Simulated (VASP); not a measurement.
# P (Fm-3m) in VASP: notebook, part 2 of 2

VASP 6.6.1.

## (3) Electric field gradients, PBE (volume scaled by 1.02)

INCAR

```
SYSTEM = P
ALGO     = Normal         ! electronic algorithm
EDIFF    = 1E-8           ! SCF threshold, eV
ENCUT    = 520            ! plane-wave cutoff, eV
GGA      = PE             ! functional
ISIF     = 2              ! what is computed and relaxed
ISMEAR   = -1             ! smearing method
LASPH    = .TRUE.         ! aspherical terms in the spheres
LCHARG   = .FALSE.        ! write CHGCAR
LEFG     = .TRUE.       
LREAL    = .FALSE.        ! projectors in reciprocal space
LWAVE    = .FALSE.        ! write WAVECAR
NBANDS   = 8              ! bands
NELM     = 80             ! most SCF steps
PREC     = Accurate       ! precision mode
SIGMA    = 0.05           ! smearing width, eV
```

KPOINTS

```
k-points
0
G
  20 20 20
  0 0 0
```

POSCAR

```
P
1.0
    0.0000000000      1.9507057844      1.9507057844
    1.9507057844      0.0000000000      1.9507057844
    1.9507057844      1.9507057844      0.0000000000
P
1
Direct
    0.0000000000      0.0000000000      0.0000000000
```

Potentials or basis: VASP PAW PBE potentials, release 64 (P).

Launch:

```console
> cat potpaw_PBE.64/P/POTCAR > POTCAR
> mpirun -np 1 vasp_std > vasp.out
```

OUTCAR:

```text
SYSTEM = P
   EDIFF = 1E-8
   ENCUT = 520
   GGA = PE
   ISIF = 2
   ISMEAR = -1
   LASPH = .TRUE.
   LREAL = .FALSE.
   NELM = 80
   PREC = Accurate

 ion  position               nearest neighbor table
   1  0.000  0.000  0.000-

  LATTYP: Found a face centered cubic cell.
 ALAT       =     3.9014115688

  Lattice vectors:

 A1 = (   0.0000000000,   1.9507057844,   1.9507057844)
 A2 = (   1.9507057844,   0.0000000000,   1.9507057844)
 A3 = (   1.9507057844,   1.9507057844,   0.0000000000)

Analysis of symmetry for initial positions (statically):
=====================================================================
 Subroutine PRICEL returns:
 Original cell was already a primitive cell.

 Routine SETGRP: Setting up the symmetry group for a
 face centered cubic supercell.
[... 445 lines left out ...]
  in kB      -18.7023498    -18.7023498    -18.7023498     -0.0000000     -0.0000000     -0.0000000
  external PRESSURE =     -18.7023498 kB  Pullay stress =       0.0000000 kB

 VOLUME and BASIS-vectors are now :
 -----------------------------------------------------------------------------
  energy-cutoff  :      520.00
  volume of cell :       14.85
      direct lattice vectors                 reciprocal lattice vectors
     0.000000000  1.950705784  1.950705784    -0.256317485  0.256317485  0.256317485
     1.950705784  0.000000000  1.950705784     0.256317485 -0.256317485  0.256317485
     1.950705784  1.950705784  0.000000000     0.256317485  0.256317485 -0.256317485

 POSITION                                       TOTAL-FORCE (eV/Angst)
 -----------------------------------------------------------------------------------
      0.00000      0.00000      0.00000         0.000000      0.000000      0.000000
 -----------------------------------------------------------------------------------
    total drift:                                0.000000     -0.000000      0.000000

  FREE ENERGIE OF THE ION-ELECTRON SYSTEM (eV)
  ---------------------------------------------------
  free  energy   TOTEN  =        -4.5177788763 eV

  energy  without entropy=       -4.5135351719  energy(sigma->0) =       -4.51565702

 Electric field gradients (V/A^2)
---------------------------------------------------------------------
 ion       V_xx      V_yy      V_zz      V_xy      V_xz      V_yz
---------------------------------------------------------------------
   1       0.000     0.000    -0.000    -0.000    -0.000    -0.000
---------------------------------------------------------------------

 Electric field gradients after diagonalization (V/A^2)
 (convention: |V_zz| > |V_xx| > |V_yy|)
----------------------------------------------------------------------
 ion       V_xx      V_yy      V_zz     asymmetry (V_yy - V_xx)/ V_zz
----------------------------------------------------------------------
   1       0.000     0.000    -0.000       0.000
----------------------------------------------------------------------

           NMR quadrupolar parameters

 Cq : quadrupolar parameter    Cq=e*Q*V_zz/h
 eta: asymmetry parameters     (V_yy - V_xx)/ V_zz
 Q  : nuclear electric quadrupole moment in mb (millibarn)
----------------------------------------------------------------------
 ion       Cq(MHz)       eta       Q (mb)
----------------------------------------------------------------------
   1      -0.000       0.000       1.000
----------------------------------------------------------------------
```

OSZICAR:

```text
N       E                     dE             d eps       ncg     rms          rms(c)
DAV:   1     0.727348565202E+00    0.72735E+00   -0.21179E+03  4208   0.451E+02
DAV:   2    -0.448322359887E+01   -0.52106E+01   -0.49542E+01  6408   0.470E+01
DAV:   3    -0.452673760208E+01   -0.43514E-01   -0.43468E-01  4472   0.471E+00
DAV:   4    -0.452679903613E+01   -0.61434E-04   -0.61435E-04  7008   0.191E-01
DAV:   5    -0.452679905044E+01   -0.14315E-07   -0.14487E-07  4560   0.162E-03    0.387E+00
DAV:   6    -0.452032925926E+01    0.64698E-02   -0.46209E-03  4672   0.352E-01    0.224E+00
DAV:   7    -0.451777721391E+01    0.25520E-02   -0.76971E-03  4528   0.462E-01    0.114E-01
DAV:   8    -0.451777939205E+01   -0.21781E-05   -0.80223E-05  6248   0.629E-02    0.190E-02
DAV:   9    -0.451777923023E+01    0.16182E-06   -0.56208E-07  5448   0.644E-03    0.550E-03
DAV:  10    -0.451777881670E+01    0.41353E-06   -0.16538E-07  5440   0.281E-03    0.760E-04
DAV:  11    -0.451777888402E+01   -0.67318E-07   -0.42595E-09  3824   0.403E-04    0.130E-04
DAV:  12    -0.451777887629E+01    0.77340E-08   -0.13319E-10  2744   0.975E-05
   1 F= -.45177789E+01 E0= -.45156570E+01  d E =-.424370E-02
```

Wall time 14 s (1 thread of Intel Xeon Platinum 8375C at 2.90GHz (Ice Lake), shared host); peak memory 0.14 GiB.

Results:

| Item | Value |
| --- | --- |
| Free energy | -4.5178 eV |
| Pressure | -1.9 GPa |

Levels at points of the mesh, in eV from the Fermi level:
| k point | band 1 | band 2 | band 3 | band 4 | band 5 |
| --- | --- | --- | --- | --- | --- |
| (0.00, 0.00, 0.00) | -16.14 | 6.58 | 6.58 | 6.58 | 11.37 |
| (0.50, 0.00, 0.00) | -10.45 | -7.88 | 4.66 | 4.66 | 10.45 |
| (0.50, 0.50, 0.00) | -7.89 | -6.58 | 0.65 | 0.65 | 4.43 |

Caveat: without QUAD_EFG the Cq values of the log hold for a quadrupole moment of 1 mb, not for the nuclei.

## (4) Electric field gradients, PBE (volume scaled by 1.06)

INCAR

```
PREC = Accurate
ENCUT = 520
EDIFF = 1E-8
ISMEAR = -1
SIGMA = 0.05
LREAL = F
LASPH = T
NELM = 100
ALGO = Normal
ISIF = 2
LWAVE = F
LCHARG = F
GGA = PE
LEFG = T
NBANDS = 8
```

KPOINTS

```
regular mesh
0
Gamma
  20 20 20
```

POSCAR

```
P
1.0
    0.0000000000      1.9758789581      1.9758789581
    1.9758789581      0.0000000000      1.9758789581
    1.9758789581      1.9758789581      0.0000000000
P
1
Direct
    0.0000000000      0.0000000000      0.0000000000
```

Potentials or basis: VASP PAW PBE potentials, release 64 (P).

Launch:

```console
> cat potpaw_PBE.64/P/POTCAR > POTCAR
> mpirun -np 1 vasp_std > vasp.out
```

OUTCAR:

```text
PREC = Accurate
   ENCUT = 520
   EDIFF = 1E-8
   ISMEAR = -1
   LREAL = F
   LASPH = T
   NELM = 100
   ISIF = 2
   GGA = PE

 ion  position               nearest neighbor table
   1  0.000  0.000  0.000-

  LATTYP: Found a face centered cubic cell.
 ALAT       =     3.9517579162

  Lattice vectors:

 A1 = (   0.0000000000,   1.9758789581,   1.9758789581)
 A2 = (   1.9758789581,   0.0000000000,   1.9758789581)
[... 470 lines left out ...]
    total drift:                                0.000000      0.000000     -0.000000

  FREE ENERGIE OF THE ION-ELECTRON SYSTEM (eV)
  ---------------------------------------------------
  free  energy   TOTEN  =        -4.5054375329 eV

  energy  without entropy=       -4.5011330074  energy(sigma->0) =       -4.50328527

 Electric field gradients (V/A^2)
---------------------------------------------------------------------
 ion       V_xx      V_yy      V_zz      V_xy      V_xz      V_yz
---------------------------------------------------------------------
   1       0.000     0.000    -0.000    -0.000    -0.000    -0.000
---------------------------------------------------------------------

 Electric field gradients after diagonalization (V/A^2)
 (convention: |V_zz| > |V_xx| > |V_yy|)
----------------------------------------------------------------------
 ion       V_xx      V_yy      V_zz     asymmetry (V_yy - V_xx)/ V_zz
----------------------------------------------------------------------
   1       0.000     0.000    -0.000       0.000
----------------------------------------------------------------------

           NMR quadrupolar parameters

 Cq : quadrupolar parameter    Cq=e*Q*V_zz/h
 eta: asymmetry parameters     (V_yy - V_xx)/ V_zz
 Q  : nuclear electric quadrupole moment in mb (millibarn)
----------------------------------------------------------------------
 ion       Cq(MHz)       eta       Q (mb)
----------------------------------------------------------------------
   1      -0.000       0.000       1.000
----------------------------------------------------------------------
```

OSZICAR:

```text
N       E                     dE             d eps       ncg     rms          rms(c)
DAV:   1     0.771218735495E+00    0.77122E+00   -0.21087E+03  4184   0.448E+02
DAV:   2    -0.447026240359E+01   -0.52415E+01   -0.50529E+01  6248   0.468E+01
DAV:   3    -0.451460606665E+01   -0.44344E-01   -0.44273E-01  4672   0.474E+00
DAV:   4    -0.451466188039E+01   -0.55814E-04   -0.55814E-04  6744   0.188E-01
DAV:   5    -0.451466189608E+01   -0.15693E-07   -0.15916E-07  4696   0.191E-03    0.359E+00
DAV:   6    -0.450800152623E+01    0.66604E-02   -0.49568E-03  4664   0.363E-01    0.207E+00
DAV:   7    -0.450543161574E+01    0.25699E-02   -0.81185E-03  4480   0.472E-01    0.116E-01
DAV:   8    -0.450543821919E+01   -0.66035E-05   -0.87850E-05  6360   0.662E-02    0.200E-02
DAV:   9    -0.450543793038E+01    0.28881E-06   -0.58235E-07  5384   0.665E-03    0.617E-03
DAV:  10    -0.450543746422E+01    0.46616E-06   -0.19184E-07  5456   0.298E-03    0.813E-04
DAV:  11    -0.450543754248E+01   -0.78263E-07   -0.58597E-09  3904   0.447E-04    0.145E-04
DAV:  12    -0.450543753289E+01    0.95928E-08   -0.16175E-10  2840   0.106E-04
   1 F= -.45054375E+01 E0= -.45032853E+01  d E =-.430453E-02
```

stdout:

```text
POSCAR found type information on POSCAR P
 POSCAR found :  1 types and       1 ions
 scaLAPACK will be used
 LDA part: xc-table for (Slater+PW92), standard interpolation
 POSCAR, INCAR and KPOINTS ok, starting setup
 FFT: planning ... GRIDC
 FFT: planning ... GRID_SOFT
 FFT: planning ... GRID
 WAVECAR not read
 entering main loop
ion   1
```

Wall time 14 s (1 thread of Intel Xeon Platinum 8375C at 2.90GHz (Ice Lake), shared host); peak memory 0.15 GiB.

Results:

* Free energy: -4.5054 eV
* Pressure: -4.9 GPa

Caveat: without QUAD_EFG the Cq values of the log hold for a quadrupole moment of 1 mb, not for the nuclei.

## (5) Summary

| cell | gap on the mesh (eV) | pressure (GPa) |
| --- | --- | --- |
| a = 2.741 Å, angles 60.0°, 1 atom | none | -0.1 |
| a = 2.759 Å, angles 60.0°, 1 atom | none | -1.9 |
| a = 2.794 Å, angles 60.0°, 1 atom | none | -4.9 |

Alike in all rows: task electric field gradients; level PBE; potentials or basis VASP PAW PBE potentials, release 64 (P); no spin polarisation; k mesh 20 × 20 × 20; cutoff (eV) 520; smearing fermi-dirac 0.05 eV.

Total energies depend on the potentials used, so only differences within one code and one set of settings carry meaning.
